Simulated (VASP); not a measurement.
PrSn2BrO4: single point with PBE

The system is PrSn2BrO4.

```xyz
8
Lattice="3.7565 0.0000 0.0000 0.0000 3.7565 0.0000 0.0000 0.0000 8.8974" Properties=species:S:1:pos:R:3 pbc="T T T"
Sn    1.8783    1.8783    6.4818
Sn    1.8783    1.8783    2.4157
O     1.8783    0.0000    7.5628
O     0.0000    1.8783    7.5628
O     1.8783    0.0000    1.3346
O     0.0000    1.8783    1.3346
Br    0.0000    0.0000    4.4487
Pr    0.0000    0.0000    0.0000
```

| Property | Result |
| --- | --- |
| Program | VASP 6.6.1 |
| Task | single point |
| Functional | PBE |
| Potentials or basis | VASP PAW PBE potentials, release 64 (Sn_d, O, Br, Pr) |
| Cutoff | 520 eV |
| k mesh | 5 × 5 × 2, shifted |
| Occupations | fermi-dirac, width 0.1 eV |
| Spin | no spin polarisation |
| Dipole correction | no |
| k mesh for the DOS | 8 × 8 × 3 |
| Occupations for the DOS | tetrahedron |
| Further INCAR settings | ALGO = Normal; EDIFF = 1e-06 |

```json
{
 "Valence electrons inside the program's atomic spheres": "Sn 12.19; O 5.05; Br 4.89; Pr 9.67"
}
```

Levels at points of the mesh, in eV from the Fermi level:
| k point | band 34 | band 35 | band 36 | band 37 | band 38 | band 39 |
| --- | --- | --- | --- | --- | --- | --- |
| (0.00, 0.00, 0.00) | -2.05 | -2.05 | -0.27 | -0.03 | 0.15 | 0.15 |
| (0.50, 0.00, 0.00) | -1.74 | -0.54 | -0.22 | 0.00 | 0.06 | 0.15 |
| (0.50, 0.50, 0.00) | -2.37 | -2.20 | -1.00 | 0.04 | 0.04 | 0.05 |

Run time: 8.3 min on 1 thread of AMD EPYC 7R43 64-Core Processor (Zen 3) (shared host), peak memory 0.29 GiB.

Caveat: spin-orbit coupling is left out, which moves the levels of the heavy elements; the run has no spin polarisation; semilocal functionals describe open f shells poorly, which spoils levels, moments and volumes. Spin polarisation is off, so any magnetic state and its effect on volume and gap are missing.
